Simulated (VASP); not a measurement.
## TaIn2: single point with PBE

The system is TaIn2.

```
CELL_PARAMETERS angstrom
4.62540 0.00000 0.00000
-2.31270 4.00571 0.00000
0.00000 0.00000 3.25334
ATOMIC_POSITIONS crystal
Ta 0.00000 0.00000 0.00000
In 0.33333 0.66667 0.50000
In 0.66667 0.33333 0.50000
```

```json
{
 "Program": "VASP 6.6.1",
 "Task": "single point",
 "Functional": "PBE",
 "Potentials or basis": "VASP PAW PBE potentials, release 64 (Ta_pv, In_d)",
 "Cutoff": "500 eV",
 "k mesh": "6 × 6 × 6",
 "Occupations": "gaussian, width 0.1 eV",
 "Spin": "no spin polarisation",
 "Dipole correction": "no",
 "Further INCAR settings": "ALGO = Normal; EDIFF = 1e-06; NBANDS = 26"
}
```

The pressure is 5.9 GPa and the band gap on the k mesh is zero (an odd number of electrons rules out a gap without spin polarisation).

Stress tensor (GPa, compression positive):
```
 13.87   0.00   0.00
  0.00  13.87   0.00
  0.00   0.00 -10.11
```

Levels at points of the mesh, in eV from the Fermi level:
| k point | band 16 | band 17 | band 18 | band 19 | band 20 | band 21 | band 22 | band 23 |
| --- | --- | --- | --- | --- | --- | --- | --- | --- |
| (0.00, 0.00, 0.00) | -3.20 | -2.04 | -0.77 | 1.54 | 1.54 | 1.57 | 1.57 | 3.72 |
| (0.50, 0.00, 0.00) | -3.08 | -3.01 | -0.46 | -0.12 | 0.68 | 1.58 | 3.66 | 7.45 |
| (0.00, 0.00, 0.50) | -1.57 | -1.57 | -0.11 | -0.11 | 0.96 | 0.96 | 2.23 | 3.14 |
| (0.50, 0.00, 0.50) | -3.38 | -3.27 | -3.19 | 0.17 | 0.73 | 2.10 | 2.57 | 4.24 |

Wall time 52 s on 1 thread of Intel Xeon 8481C, with other jobs on the host, peak memory 0.2 GiB.

Caveat: the stress differs along the axes, from -10 to 14 GPa; spin-orbit coupling is left out, which moves the levels of the heavy elements.
